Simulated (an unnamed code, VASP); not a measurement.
Two plane-wave programs on Ir

```
Ir
1.0
     0.00000    2.94659    2.94659
     2.94659    0.00000    2.94659
     2.94659    2.94659    0.00000
Ir
2
Cartesian
  0.0000 0.0000 0.0000
  1.4733 1.4733 1.4733
```

Alike in both runs: task relaxation of cell and atoms; functional PBE; k mesh 12 × 12 × 12; occupations fermi-dirac, width 0.05 eV; no spin polarisation.

|  | VASP | unnamed code |
| --- | --- | --- |
| version | VASP 6.6.1 | unnamed code |
| potentials or method | VASP PAW PBE potentials, release 64 (Ir) | PAW with the unnamed code's earlier generated frozen-core files (soft_1), scalar-relativistic |
| plane-wave cutoff (eV) | 600 | 420 |
| valence electrons in the cell | 18 | 34 |

```csv
,VASP,unnamed code,unnamed code less VASP
relaxed volume (Å³/atom),21.53,21.57,+0.043
relaxed length of the cell vector where the two differ most in proportion (Å),3.934,3.937,+0.0026
```

VASP's potentials hold 18 valence electrons a cell and the unnamed code's 34, so a difference there can come from the potentials and not from the codes.

Spin-orbit coupling is off throughout. Noted on VASP's run: the volume moved by over 15 %.

How long it took:

- unnamed code: 17 s of wall time on 1 thread of an Arm Neoverse V2, started by `dft run input.yaml --threads 1 --pin off --max-ram 2048MiB --backend cpu --events-out ev --progress --plain --runs-dir out`.

Each run was timed once on a host shared with other jobs, which can slow it. The unnamed code's time covers its whole relaxation, of 6 steps. The unnamed code was a development build. These times show the scale of the cost.
